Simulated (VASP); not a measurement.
Set up this calculation in VASP 6.6.1, as the native input.

```yaml
Task: single point
Functional: PBE
Potentials_or_basis: VASP PAW PBE potentials, release 64 (Er, O)
Cutoff: 600 eV
k_mesh: 10 × 10 × 10
Occupations: fermi-dirac, width 0.05 eV
Spin: collinear spin, ferromagnetic start
Starting_moments: "[4.5, 0.0] μB"
Dipole_correction: no
Further_INCAR_settings: ALGO = Normal; EDIFF = 1e-06; NBANDS = 25
```

The structure of ErO lies in POSCAR:

```
ErO
1.0
    2.7442915000      0.0000000000      0.0000000000
    0.0000000000      2.7442915000      0.0000000000
    0.0000000000      0.0000000000      2.7442915000
Er O
1 1
Direct
    0.0000000000      0.0000000000      0.0000000000
    0.5000000000      0.5000000000      0.5000000000
```

One way to write it, as run:

INCAR

```
PREC = Accurate ; ENCUT = 600
EDIFF = 1E-6 ; ISMEAR = -1
SIGMA = 0.05 ; LREAL = False
LASPH = True ; NELM = 200
ALGO = Normal ; ISIF = 2
LWAVE = False ; LCHARG = False
ISPIN = 2 ; MAGMOM = 4.5 0
LORBIT = 11 ; LMAXMIX = 6
GGA = PE ; NBANDS = 25
GGA_COMPAT = False
```

KPOINTS

```
Automatic mesh
0
Gamma
  10 10 10
```

Potentials or basis: VASP PAW PBE potentials, release 64 (Er, O).

The run is started by

```console
$ cat potpaw_PBE.64/Er/POTCAR potpaw_PBE.64/O/POTCAR > POTCAR
$ mpirun -np 1 vasp_std > vasp.out
```

It gave:

The pressure is 49.8 GPa and the net moment is 2.25 μB per cell. The site moments are Er +2.24; O +0.02 μB and the valence electrons inside the program's atomic spheres are Er 20.12; O 5.09.

Caveat: the magnetic or orbital state may not be the lowest; the cell stands under pressure.

Wall time 2.2 min on 1 thread of Intel(R) Xeon(R) Processor (Emerald Rapids), with other jobs on the host, peak memory 0.2 GiB.
